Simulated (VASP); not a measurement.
The system is Tl2H.

```
CELL_PARAMETERS angstrom
0.00000 4.42356 4.42356
4.42356 0.00000 4.42356
4.42356 4.42356 0.00000
ATOMIC_POSITIONS crystal
Tl 0.62500 0.62500 0.62500
Tl 0.12500 0.62500 0.62500
Tl 0.62500 0.62500 0.12500
Tl 0.62500 0.12500 0.62500
H 0.50000 0.50000 0.50000
H 0.75000 0.75000 0.75000
```

```yaml
Program: VASP 6.6.1
Task: relaxation of cell and atoms
Functional: PBE
Potentials_or_basis: VASP PAW PBE potentials, release 64 (Tl_d, H_h)
Cutoff: 1230 eV
k_mesh: 4 × 4 × 4
Occupations: gaussian, width 0.1 eV
Spin: no spin polarisation
```

At the start: pressure 11.1 GPa; volume 28.85 Å³/atom.

How do energy, volume and symmetry change on relaxing?

Over 5 steps the energy falls by 386.4 meV/atom and the volume is 47.61 Å³/atom (+65.0 %); space group Fd-3m (No. 227, to 0.1 Å) before and after.

The path:
| step | energy change (eV) | largest force (eV/Å) | pressure (GPa) | volume (Å³) |
| --- | --- | --- | --- | --- |
| 1 | 0.0000 | 0.0000 | 11.11 | 173.12 |
| 2 | -1.9956 | 0.0000 | 2.41 | 228.22 |
| 3 | -2.2456 | 0.0000 | 0.93 | 253.16 |
| 4 | -2.2739 | 0.0000 | -0.50 | 308.36 |
| 5 | -2.3181 | 0.0000 | -0.11 | 285.68 |

Final structure:
```
CELL_PARAMETERS angstrom
0.00000 5.22738 5.22738
5.22738 0.00000 5.22738
5.22738 5.22738 0.00000
ATOMIC_POSITIONS crystal
Tl 0.62500 0.62500 0.62500
Tl 0.12500 0.62500 0.62500
Tl 0.62500 0.62500 0.12500
Tl 0.62500 0.12500 0.62500
H 0.50000 0.50000 0.50000
H 0.75000 0.75000 0.75000
```

Caveat: the volume moved by over 15 % at a fixed basis, so the end points are rough.

The PBE cell relaxation behind this (6 atoms in its input) took 8 min of wall time on one MPI rank of AMD EPYC 9R45 (Zen 5). Command: `mpirun -np 1 vasp_std > vasp.out`. The host was shared with other jobs.
